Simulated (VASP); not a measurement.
Here is a VASP 6.6.1 calculation.

The input INCAR:

```
SYSTEM = Ti12H
PREC     = Accurate       ! precision mode
ENCUT    = 520            ! plane-wave cutoff, eV
EDIFF    = 1E-7           ! SCF threshold, eV
ISMEAR   = 0              ! smearing method
SIGMA    = 0.1            ! smearing width, eV
LREAL    = .FALSE.        ! projectors in reciprocal space
LASPH    = .TRUE.         ! aspherical terms in the spheres
NELM     = 80             ! most SCF steps
ALGO     = Normal         ! electronic algorithm
ISIF     = 2              ! what is computed and relaxed
LWAVE    = .FALSE.        ! write WAVECAR
LCHARG   = .FALSE.        ! write CHGCAR
GGA      = PS             ! functional
NBANDS   = 84             ! bands
```

KPOINTS

```
Automatic mesh
0
G
  4 3 5
  0 0 0
```

The input POSCAR:

```
Ti12H
1.0
    5.9000000000      0.0000000000      0.0000000000
   -4.4250000000      7.6643250000      0.0000000000
    0.0000000000      0.0000000000      4.6846000000
Ti H
12 1
Direct
    0.0007991466      0.0005532124      0.0005729411
    0.1646512320      0.2199587048      0.5006967511
    0.0032478969      0.3307180998      0.0008062588
    0.1755077628      0.5584941922      0.5003434658
    0.0029918313      0.6704835716      0.0001568971
    0.1684204479      0.8901463599      0.5003929898
    0.4982407818     -0.0015162457      0.0003767664
    0.6636829697      0.2182267845      0.5001517739
    0.4914843639      0.3302840107      0.0003534987
    0.6631313083      0.5580580155      0.5008303804
    0.5020732576      0.6687426486      0.0006771122
    0.6659281133      0.8881242640      0.5005838279
    0.8333226791      0.4441348716      0.5014332067
```

Potentials or basis: VASP PAW PBE potentials, release 64 (Ti_sv, H).

Run with:

```console
$ cat potpaw_PBE.64/Ti_sv/POTCAR potpaw_PBE.64/H/POTCAR > POTCAR
$ mpirun -np 1 vasp_std > vasp.out
```

**Question.** Predict the largest force.

**Answer.** 0.390 eV/Å.

**Question.** What does it give for the pressure?

**Answer.** -3.9 GPa.

Forces in eV/Å, atoms in the order of the input:
```
Ti  -0.005  0.038  0.000
Ti  -0.008 -0.050 -0.003
Ti   0.354 -0.159 -0.007
Ti   0.055  0.076  0.003
Ti   0.014  0.361  0.007
Ti  -0.075 -0.049 -0.001
Ti   0.006  0.008 -0.002
Ti   0.005 -0.340  0.004
Ti  -0.350 -0.171  0.006
Ti  -0.102  0.112 -0.010
Ti   0.003 -0.013 -0.003
Ti   0.058  0.097 -0.001
H    0.046  0.089  0.007
```

Caveat: the PAW data sets were made with another functional, which shifts forces and pressure a little.

Cost: the PBEsol single point behind this (13 atoms in its input) took 33 min of wall time on one MPI rank of virtual AMD Turin. The host was shared with other jobs.
